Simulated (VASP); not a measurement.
Write the native input for VASP 6.6.1 that does the following.

```
Task                   : single point
Functional             : PBEsol
Potentials or basis    : VASP PAW PBE potentials, release 64 (Ag)
Cutoff                 : 520 eV
k mesh                 : 18 × 18 × 18
Occupations            : gaussian, width 0.1 eV
Spin                   : no spin polarisation
Dipole correction      : no
Further INCAR settings : ALGO = Fast; EDIFF = 1e-07; NBANDS = 24
```

The structure of Ag lies in POSCAR:

```
Ag
1.0
    1.4428871697      0.8330512958      7.0618928142
   -1.4428871697      0.8330512958      7.0618928142
    0.0000000000     -1.6661025916      7.0618928142
Ag
3
Direct
    0.0000000000      0.0000000000      0.0000000000
    0.7776917086      0.7776917086      0.7776917086
    0.2223082914      0.2223082914      0.2223082914
```

The input as run:

INCAR

```
PREC = Accurate ; ENCUT = 520
EDIFF = 1E-7 ; ISMEAR = 0
SIGMA = 0.1 ; LREAL = False
LASPH = True ; NELM = 80
ALGO = Fast ; ISIF = 2
LWAVE = False ; LCHARG = False
GGA = PS ; NBANDS = 24
```

KPOINTS

```
Automatic mesh
0
Gamma
  18 18 18
```

Potentials or basis: VASP PAW PBE potentials, release 64 (Ag).

The run is started by

```sh
$ cat potpaw_PBE.64/Ag/POTCAR > POTCAR
$ mpirun -np 1 vasp_std > vasp.out
```

It gave:

The pressure is -2.2 GPa and the band gap on the k mesh is zero (an odd number of electrons rules out a gap without spin polarisation).

Caveat: the PAW data sets were made with another functional, which shifts forces and pressure a little.

It took 28 min on 1 thread of Intel(R) Xeon(R) 6975P-C (Granite Rapids), on a shared host, peak memory 0.81 GiB.
